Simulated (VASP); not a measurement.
Li16Nb16O47 (a cell with a defect), 79 atoms in the cell. The cell holds a defect, 79 atoms: a = 11.101 Å, b = 11.101 Å, c = 11.101 Å, α = 55.75°, β = 55.75°, γ = 55.75°. 

| Item | Value |
| --- | --- |
| Program | VASP 6.6.1 |
| Task | single point |
| Functional | r2SCAN |
| Potentials or basis | VASP PAW PBE potentials, release 64 (Li_sv, Nb_sv, O) |
| Cutoff | 720 eV |
| k mesh | 1 × 1 × 1 |
| Occupations | fermi-dirac, width 0.01 eV |
| Spin | no spin polarisation |
| Dipole correction | no |
| Charge | 2 |
| Further INCAR settings | LREAL = Auto; ALGO = Normal; EDIFF = 1e-06; NBANDS = 314; NELECT = 536.0 |

Potentials or basis: VASP PAW PBE potentials, release 64 (Li_sv, Nb_sv, O).

Command:

```sh
$ cat potpaw_PBE.64/Li_sv/POTCAR potpaw_PBE.64/Nb_sv/POTCAR potpaw_PBE.64/O/POTCAR > POTCAR
$ cp INCAR.step1 INCAR
$ mpirun -np 1 vasp_gam > vasp.out
$ cp INCAR.step2 INCAR
$ mpirun -np 1 vasp_gam > vasp.out
```

Hardware: 1 thread of Intel Xeon 8259CL, on a shared host.

Question: Estimate the wall time of this run.

Answer: Wall time 2.5 h on 1 thread of Intel Xeon 8259CL, on a shared host, peak memory 2 GiB. Counts: k points 1.
